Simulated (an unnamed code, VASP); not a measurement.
## Two plane-wave programs on Fe

POSCAR

```
Fe
1.0
    0.0000000000      1.7845000000      1.7845000000
    3.5690000000      0.0000000000      3.5690000000
    1.7845000000      1.7845000000      0.0000000000
Fe
2
Direct
    0.0000000000      0.0000000000      0.0000000000
    0.0000000000      0.5000000000      0.0000000000
```

Contents of INCAR.step1:

```
SYSTEM = Fe
PREC = Accurate ; ENCUT = 520
ISMEAR = -1 ; SIGMA = 0.1
LREAL = .False. ; LASPH = .True.
NELM = 150 ; ISPIN = 2
MAGMOM = 4 4 ; LMAXMIX = 4
NBANDS = 19 ; GGA = PE
ALGO = Normal ; EDIFF = 1E-4
LWAVE = .True. ; LCHARG = .False.
```

Contents of INCAR.step2:

```
SYSTEM = Fe
PREC = Accurate ; ENCUT = 520
EDIFF = 1E-6 ; ISMEAR = -1
SIGMA = 0.1 ; LREAL = .False.
LASPH = .True. ; NELM = 150
ALGO = Normal ; ISIF = 2
LWAVE = .False. ; LCHARG = .False.
ISPIN = 2 ; MAGMOM = 4 4
LORBIT = 11 ; LMAXMIX = 4
METAGGA = R2SCAN ; LMIXTAU = .True.
NBANDS = 19 ; ISTART = 1
```

KPOINTS

```
regular mesh
0
Gamma
  12 6 12
  0 0 0
```

Input for the unnamed code:

```yaml
crystal:
  lattice:
    - [0.0, 1.7845, 1.7845]
    - [3.569, 0.0, 3.569]
    - [1.7845, 1.7845, 0.0]
  atoms:
    - { symbol: Fe, position: [0.0, 0.0, 0.0], spin: 4.0 }
    - { symbol: Fe, position: [0.0, 0.5, 0.0], spin: 4.0 }
magnetization:
  spin_polarized: true
hamiltonian:
  xc: r2scan
  pseudopotentials: { kind: paw }
basis:
  ecutwfc: 500
kpoints:
  mp_grid: { grid: [12, 6, 12] }
scf:
  occupations: { method: fermi_dirac, width: 0.1 }
  lower_state_search: "off"
output:
  forces: true
  stress: true
```

Alike in both runs: task single point; functional r2SCAN; k mesh 12 × 6 × 12; occupations fermi-dirac, width 0.1 eV; collinear spin.

```csv
,VASP,unnamed code
version,VASP 6.6.1,unnamed code
potentials or method,"VASP PAW PBE potentials, release 64 (Fe)","PAW, plane waves, scalar-relativistic"
plane-wave cutoff (eV),520,500
valence electrons in the cell,16,32
```

VASP gave:

```
pressure (GPa)                                                : 12.5
net moment per atom (μB)                                      : 2.73
size of the moment on the site where the two differ most (μB) : 2.77
```

**Question.** What did the unnamed code give for the same quantities?

**Answer.** Pressure (GPa): 12.8; net moment per atom (μB): 2.74; size of the moment on the site where the two differ most (μB): 2.84.

VASP's potentials were made for PBE, not for r2SCAN. Site moments also hang on the region over which each program counts them. VASP's potentials hold 16 valence electrons a cell and the unnamed code's 32, so a difference there can come from the potentials and not from the codes. The unnamed code's warnings: stability check not made.
